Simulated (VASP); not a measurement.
Wanted: the native input for a VASP 6.6.1 run.

```yaml
Task: single point
Functional: LDA
Potentials_or_basis: VASP PAW LDA potentials, release 64 (La, P)
Cutoff: 500 eV
k_mesh: 12 × 12 × 12
Occupations: gaussian, width 0.1 eV
Spin: no spin polarisation
Dipole_correction: no
Further_INCAR_settings: ALGO = Normal; EDIFF = 1e-06; NBANDS = 15
```

The structure of LaP lies in POSCAR:

```
LaP
1.0
    0.0000000000      2.8009826686      2.8009826686
    2.8009826686      0.0000000000      2.8009826686
    2.8009826686      2.8009826686      0.0000000000
La P
1 1
Direct
    0.0000000000      0.0000000000      0.0000000000
    0.5000000000      0.5000000000      0.5000000000
```

The input as run:

INCAR

```
SYSTEM = LaP
PREC     = Accurate       ! precision mode
ENCUT    = 500            ! plane-wave cutoff, eV
EDIFF    = 1E-6           ! SCF threshold, eV
ISMEAR   = 0              ! smearing method
SIGMA    = 0.1            ! smearing width, eV
LREAL    = .False.        ! projectors in reciprocal space
LASPH    = .True.         ! aspherical terms in the spheres
NELM     = 200            ! most SCF steps
ALGO     = Normal         ! electronic algorithm
ISIF     = 2              ! what is computed and relaxed
LWAVE    = .False.        ! write WAVECAR
LCHARG   = .True.         ! write CHGCAR
LELF     = .True.         ! ELF
LVHAR    = .True.       
NBANDS   = 15             ! bands
GGA_COMPAT= .False.      
LMAXMIX  = 6              ! l up to which the mixer works
```

KPOINTS

```
regular mesh
0
Gamma
  12 12 12
  0 0 0
```

Potentials or basis: VASP PAW LDA potentials, release 64 (La, P).

Launch:

```bash
$ cat potpaw_LDA.64/La/POTCAR potpaw_LDA.64/P/POTCAR > POTCAR
$ mpirun -np 1 vasp_std > vasp.out
```

It gave:

```yaml
Pressure: 19.9 GPa
Band_gap_on_the_k_mesh: zero (bands 8 and 9 overlap by 0.24 eV)
```

Caveat: the cell stands under pressure; semilocal functionals underestimate gaps, and a narrow one can read as zero; spin-orbit coupling is left out, which moves the levels of the heavy elements.

Run time: 32 s on 1 thread of Intel Xeon 8481C, with other jobs on the host, peak memory 0.2 GiB.
